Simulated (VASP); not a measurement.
Crystal: ZrVB4.

```
Zr V B
1.0
     3.08099    0.00000    0.00000
    -1.54049    2.66822    0.00000
     0.00000    0.00000    6.59644
Zr V B
1 1 4
Direct
  0.00000 0.00000 0.50000
  0.00000 0.00000 0.00000
  0.33333 0.66667 0.77255
  0.33333 0.66667 0.22745
  0.66667 0.33333 0.77255
  0.66667 0.33333 0.22745
```

```yaml
Program: VASP 6.6.1
Task: relaxation of cell and atoms
Functional: PBE
Potentials_or_basis: VASP PAW PBE potentials, release 64 (Zr_sv, V_sv, B)
Cutoff: 600 eV
k_mesh: 12 × 12 × 6
Occupations: gaussian, width 0.1 eV
Spin: no spin polarisation
```

At the start: pressure 0.3 GPa; volume 9.04 Å³/atom.

**Question.** How do energy, volume and symmetry change on relaxing?

**Answer.** Over 6 steps the energy falls by 2.5 meV/atom; space group P6/mmm (No. 191, to 0.1 Å) before and after.

Step by step:
```tsv
step	energy change (eV)	largest force (eV/Å)	pressure (GPa)	volume (Å³)
1	0.0000	0.0150	0.27	54.23
2	-0.0151	0.0052	-0.39	54.35
3	-0.0151	0.0058	-0.43	54.35
4	-0.0151	0.0053	-0.28	54.33
5	-0.0152	0.0020	0.12	54.23
6	-0.0152	0.0037	0.00	54.25
```

Final structure:
```yaml
crystal:
  lattice:
    - [3.08550, 0.00000, 0.00000]
    - [-1.54275, 2.67212, 0.00000]
    - [0.00000, 0.00000, 6.58047]
  atoms:
    - { symbol: Zr, position: [0.00000, 0.00000, 0.50000] }
    - { symbol: V, position: [0.00000, 0.00000, 0.00000] }
    - { symbol: B, position: [0.33333, 0.66667, 0.77241] }
    - { symbol: B, position: [0.33333, 0.66667, 0.22759] }
    - { symbol: B, position: [0.66667, 0.33333, 0.77241] }
    - { symbol: B, position: [0.66667, 0.33333, 0.22759] }
```

Caveat: an odd number of electrons without spin polarisation forces a metal; a magnetic or distorted state may lie lower.

Timing: the PBE cell relaxation behind this (6 atoms in its input) took 18 min (wall time) on one MPI rank of virtual AMD Turin. The command was `mpirun -np 1 vasp_std > vasp.out`. The host was shared, so the time is rough.
